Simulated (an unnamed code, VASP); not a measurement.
Ca: VASP beside the unnamed code

INCAR

```
  PREC = Accurate
  ENCUT = 520
  EDIFF = 1E-6
  ISMEAR = -1
  SIGMA = 0.08
  LREAL = F
  LASPH = T
  NELM = 80
  ALGO = Normal
  ISIF = 2
  LWAVE = F
  LCHARG = T
  GGA = PE
  LELF = T
  LVHAR = T
  NBANDS = 17
```

KPOINTS

```
Automatic mesh
0
Gamma
  10 10 10
```

The input POSCAR:

```
Ca
1.0
    0.0000000000      3.7813857759      3.7813857759
    3.7813857759      0.0000000000      3.7813857759
    3.7813857759      3.7813857759      0.0000000000
Ca
2
Direct
   -0.1250000000     -0.1250000000     -0.1250000000
    0.1250000000      0.1250000000      0.1250000000
```

Input for the unnamed code:

```yaml
crystal:
  lattice:
    - [0.0, 3.7813857759, 3.7813857759]
    - [3.7813857759, 0.0, 3.7813857759]
    - [3.7813857759, 3.7813857759, 0.0]
  atoms:
    - { symbol: Ca, position: [-0.125, -0.125, -0.125] }
    - { symbol: Ca, position: [0.125, 0.125, 0.125] }
kpoints:
  mp_grid: { grid: [10, 10, 10] }
scf:
  occupations: { method: fermi_dirac, width: 0.08 }
hamiltonian:
  xc: pbe
  pseudopotentials: { kind: all_electron, lapw: { basis_error: 0.001 } }
output:
  forces: true
  stress: true
  eigenvalues: true
  populations: true
```

Change from the starting cell: volume scaled by 0.68, LAPW.

Alike in both runs: task single point; functional PBE; k mesh 10 × 10 × 10; occupations fermi-dirac, width 0.08 eV; no spin polarisation.

|  | VASP | unnamed code |
| --- | --- | --- |
| version | VASP 6.6.1 | unnamed code |
| potentials or method | VASP PAW PBE potentials, release 64 (Ca_sv), cutoff 520 eV | all-electron LAPW, scalar-relativistic |

```tsv
	VASP	unnamed code	unnamed code less VASP
pressure (GPa)	2.2	2.2	0.00
```

The unnamed code ran all-electron here, and VASP with PAW potentials.

Cost of the runs:

- unnamed code: 8 s of wall time on 1 thread of an Arm Neoverse V1, started by `dft run input.yaml --threads 1 --pin off --max-ram 2048MiB --backend cpu --events-out ev --progress --plain --runs-dir out`.

Each time is that of a single run on a host shared with other jobs, which can slow it. A time includes anything else that the run computed. The unnamed code was a development build.
